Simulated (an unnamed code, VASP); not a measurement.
## One calculation of NaCl, two programs

```
CELL_PARAMETERS angstrom
3.45955 -0.03010 0.00000
-0.03010 3.45955 0.00000
0.00000 0.00000 3.45955
ATOMIC_POSITIONS crystal
Na 0.00000 0.00000 0.00000
Cl 0.50000 0.50000 0.50000
```

Change from the starting cell: shear_xy strain -1.7%.

Alike in both runs: task single point; functional PBE; k mesh 8 × 8 × 8; occupations fermi-dirac, width 0.02 eV; no spin polarisation.

```csv
,VASP,unnamed code
version,VASP 6.6.1,unnamed code
potentials or method,"VASP PAW PBE potentials, release 64 (Na_pv, Cl)","plane waves, PAW"
plane-wave cutoff (eV),520,420
valence electrons in the cell,14,16
```

```csv
,VASP,unnamed code,unnamed code less VASP
gap on the k mesh at the Fermi level (eV),4.11,4.11,0.000
pressure (GPa),1.1,1.2,+0.05
```

VASP's potentials hold 14 valence electrons a cell and the unnamed code's 16, so a difference there can come from the potentials and not from the codes.

Cost of the runs:

- unnamed code: 3 s of wall time on 4 threads (processor not recorded), started by `dft run input.yaml --threads 4 --pin off --max-ram 3686MiB --backend cpu --events-out ev --progress --plain --runs-dir out`.

Each run was timed once on a host shared with other jobs, which can slow it. A run may also have computed things that aren't shown. The unnamed code was a development build.
